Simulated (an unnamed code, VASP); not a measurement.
# Ge: VASP beside the unnamed code

```xyz
12
Lattice="4.0753 0.0001 0.0000 -2.0376 3.5291 0.0000 -0.0007 0.0006 19.9526" Properties=species:S:1:pos:R:3 pbc="T T T"
Ge    0.0019   -0.0017   12.0531
Ge    0.0011    0.0008    5.3967
Ge    2.0347    1.1769    8.7265
Ge    2.0375    1.1784   15.3822
Ge    2.0373    1.1758    2.0828
Ge   -0.0016    2.3536   18.6960
Ge   -0.0029    0.0006    7.8996
Ge    0.0000    0.0020   14.5559
Ge    2.0388    1.1770    4.5704
Ge    2.0394    1.1746   11.2259
Ge    2.0362    1.1773   17.8698
Ge   -0.0004    2.3520    1.2565
```

Change from the starting cell: cell x1, atoms moved at random (sigma 0.05 Å) and cell strained at random (1.5 %), then relaxed without symmetry.

Alike in both runs: functional PBE; k mesh 6 × 6 × 1; occupations gaussian, width 0.2 eV; no spin polarisation.

The unnamed code relaxed the structure, and its values are those at the end. VASP's run is a single point on that final structure, the one shown.

|  | VASP | unnamed code |
| --- | --- | --- |
| version | VASP 6.6.1 | unnamed code |
| potentials or method | VASP PAW PBE potentials, release 64 (Ge_d) | scalar-relativistic, plane waves, PAW |
| plane-wave cutoff (eV) | 520 | 420 |
| valence electrons in the cell | 168 | 168 |

|  | VASP | unnamed code | unnamed code less VASP |
| --- | --- | --- | --- |
| pressure (GPa) | 0.0 | 0.1 | +0.07 |
| rms of the force components (eV/Å) | 0.004 | 0.003 | -0.0005 |

Time and hardware:

- unnamed code: 40 s of wall time on 4 threads of an Intel Xeon 6975P-C (Granite Rapids), started by `dft run input.yaml --threads 4 --pin off --max-ram 8192MiB --backend cpu --events-out ev --progress --plain --runs-dir out`.

Each time is that of a single run on a shared host, so it is rough. The unnamed code's time covers its whole relaxation, of 5 steps. The unnamed code was a development build. These times show the scale of the cost.
